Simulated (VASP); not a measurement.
C, 2 atoms in the cell. The structure is trigonal, space group R-3m (No. 166). The conventional cell has a = 2.509 Å, b = 2.509 Å, c = 6.240 Å, α = 90.00°, β = 90.00°, γ = 120.00°. Within 2.1 Å of C (site symmetry 3m) lie 4 C at 1.54 to 1.56 Å.  This cell differs from its parent crystal: equal xy, yz and zx shear strains of +1 %.

```yaml
Program: VASP 6.6.1
Task: single point
Functional: PBE
Potentials_or_basis: VASP PAW PBE potentials, release 64 (C)
Cutoff: 520 eV
k_mesh: 20 × 20 × 20
Occupations: fermi-dirac, width 0.08 eV
Spin: no spin polarisation
Dipole_correction: no
Further_INCAR_settings: ALGO = Normal; EDIFF = 1e-06; NBANDS = 11
```

Potentials or basis: VASP PAW PBE potentials, release 64 (C).

Launch:

```sh
$ cat potpaw_PBE.64/C/POTCAR > POTCAR
$ mpirun -np 1 vasp_std > vasp.out
```

Hardware: 1 thread of Intel(R) Xeon(R) Platinum 8488C (Sapphire Rapids) (shared host).

Estimate the wall time of this run.

Run time: 60 s on 1 thread of Intel(R) Xeon(R) Platinum 8488C (Sapphire Rapids), on a shared host, peak memory 0.18 GiB. Counts: scf iterations 11, k points 781.
